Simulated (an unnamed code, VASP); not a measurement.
## One calculation of Rb, two programs

INCAR

```
PREC     = Accurate       # precision mode
ENCUT    = 520            # plane-wave cutoff, eV
EDIFF    = 1E-7           # SCF threshold, eV
ISMEAR   = -1             # smearing method
SIGMA    = 0.08           # smearing width, eV
LREAL    = F              # projectors in reciprocal space
LASPH    = T              # aspherical terms in the spheres
NELM     = 100            # most SCF steps
ALGO     = Normal         # electronic algorithm
ISIF     = 2              # what is computed and relaxed
LWAVE    = F              # write WAVECAR
LCHARG   = F              # write CHGCAR
GGA      = PE             # functional
NBANDS   = 16             # bands
```

Contents of KPOINTS:

```
regular mesh
0
Gamma
  7 7 7
```

Contents of POSCAR:

```
Rb
1.0
    0.0000000000      4.7301967307      4.7301967307
    4.7301967307      0.0000000000      4.7301967307
    4.7301967307      4.7301967307      0.0000000000
Rb
2
Direct
   -0.1250000000     -0.1250000000     -0.1250000000
    0.1250000000      0.1250000000      0.1250000000
```

Input for the unnamed code:

```yaml
crystal:
  lattice:
    - [0.0, 4.7301967307, 4.7301967307]
    - [4.7301967307, 0.0, 4.7301967307]
    - [4.7301967307, 4.7301967307, 0.0]
  atoms:
    - { symbol: Rb, position: [-0.125, -0.125, -0.125] }
    - { symbol: Rb, position: [0.125, 0.125, 0.125] }
kpoints:
  mp_grid: { grid: [7, 7, 7] }
scf:
  occupations: { method: fermi_dirac, width: 0.08 }
hamiltonian:
  xc: pbe
  pseudopotentials: { kind: all_electron, lapw: { basis_error: 0.001 } }
output:
  forces: true
  stress: true
  eigenvalues: true
  populations: true
```

Change from the starting cell: volume scaled by 0.75, LAPW.

Alike in both runs: task single point; functional PBE; k mesh 7 × 7 × 7; occupations fermi-dirac, width 0.08 eV; no spin polarisation.

|  | VASP | unnamed code |
| --- | --- | --- |
| version | VASP 6.6.1 | unnamed code |
| potentials or method | VASP PAW PBE potentials, release 64 (Rb_sv), cutoff 520 eV | all-electron LAPW, scalar-relativistic |

```tsv
	VASP	unnamed code	unnamed code less VASP
pressure (GPa)	0.4	0.4	0.00
```

The unnamed code ran all-electron here, and VASP with PAW potentials.

Run times:

- unnamed code: 4.8 s of wall time on 1 thread of an Arm Neoverse V1, started by `dft run input.yaml --threads 1 --pin off --max-ram 2048MiB --backend cpu --events-out ev --progress --plain --runs-dir out`.

Each run was timed once on a shared host, so it is rough. A run may also have computed things that aren't shown. The unnamed code was a development build. These times show the scale of the cost.
